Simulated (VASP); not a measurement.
Write the native input for VASP 6.6.1 that does the following.

```
Task                   : single point
Functional             : PBE
Potentials or basis    : VASP PAW PBE potentials, release 64 (Sn_d, Se, Zn, Cu)
Cutoff                 : 520 eV
k mesh                 : 6 × 6 × 6
Occupations            : fermi-dirac, width 0.05 eV
Spin                   : no spin polarisation
Dipole correction      : no
Further INCAR settings : ALGO = Normal; EDIFF = 1e-07; NBANDS = 46
```

The structure of ZnCu2SnSe4 lies in POSCAR:

```
ZnCu2SnSe4
1.0
   -2.8279242600      2.8279242600      5.7398310000
    2.8279242600     -2.8279242600      5.7398310000
    2.8279242600      2.8279242600     -5.7398310000
Sn Se Zn Cu
1 4 1 2
Direct
    0.5000000000      0.5000000000      0.0000000000
    0.3604261179      0.8910177623      0.9906475576
    0.9003702047      0.3697785603      0.0093524424
    0.1089822377      0.0996297953      0.4694083556
    0.6302214397      0.6395738821      0.5305916444
    0.7500000000      0.2500000000      0.5000000000
    0.0000000000      0.0000000000      0.0000000000
    0.2500000000      0.7500000000      0.5000000000
```

One way to write it, as run:

INCAR

```
ALGO = Normal
EDIFF = 1E-7
ENCUT = 520
GGA = PE
ISIF = 2
ISMEAR = -1
LASPH = T
LCHARG = F
LREAL = F
LWAVE = F
NBANDS = 46
NELM = 100
PREC = Accurate
SIGMA = 0.05
```

KPOINTS

```
k-points
0
Gamma
  6 6 6
```

Potentials or basis: VASP PAW PBE potentials, release 64 (Sn_d, Se, Zn, Cu).

Command:

```bash
$ cat potpaw_PBE.64/Sn_d/POTCAR potpaw_PBE.64/Se/POTCAR potpaw_PBE.64/Zn/POTCAR potpaw_PBE.64/Cu/POTCAR > POTCAR
$ mpirun -np 1 vasp_std > vasp.out
```

Results of the run:

* Pressure: 2.7 GPa
* Largest force: 0.019 eV/Å
* Band gap on the k mesh: zero (filled and empty bands touch)

Caveat: semilocal functionals underestimate gaps, and a narrow one can read as zero; spin-orbit coupling is left out, which moves the levels of the heavy elements.

It took 6.9 min on 1 thread of Intel(R) Xeon(R) 6975P-C (Granite Rapids), with other jobs on the host, peak memory 0.6 GiB.
